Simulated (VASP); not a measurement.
Input of a VASP 6.6.1 run:

File INCAR:

```
  ALGO = Normal
  EDIFF = 1E-6
  ENCUT = 500
  GGA = PS
  GGA_COMPAT = False
  ISIF = 2
  ISMEAR = 0
  LASPH = True
  LCHARG = False
  LMAXMIX = 6
  LREAL = False
  LWAVE = False
  NBANDS = 16
  NELM = 200
  PREC = Accurate
  SIGMA = 0.05
```

Contents of KPOINTS:

```
k-points
0
Gamma
  8 8 8
```

File POSCAR:

```
AcSe
1.0
    0.0000000000      3.0948533731      3.0948533731
    3.0948533731      0.0000000000      3.0948533731
    3.0948533731      3.0948533731      0.0000000000
Ac Se
1 1
Direct
    0.5000000000      0.5000000000      0.5000000000
    0.0000000000      0.0000000000      0.0000000000
```

Potentials or basis: VASP PAW PBE potentials, release 64 (Ac, Se).

Launch:

```sh
$ cat potpaw_PBE.64/Ac/POTCAR potpaw_PBE.64/Se/POTCAR > POTCAR
$ mpirun -np 1 vasp_std > vasp.out
```

Problem. Estimate the pressure.

Solution. 1.5 GPa.

Problem. Predict the band gap on the k mesh.

Solution. Zero (an odd number of electrons rules out a gap without spin polarisation).

Caveat: the PAW data sets were made with another functional, which shifts forces and pressure a little; spin-orbit coupling is left out, which moves the levels of the heavy elements; an odd number of electrons without spin polarisation forces a metal; a magnetic or distorted state may lie lower.

Timing: the PBEsol single point behind this (2 atoms in its input) took 12 s of wall time on one MPI rank of Intel Xeon 6975P-C (Granite Rapids). The host was shared with other jobs.
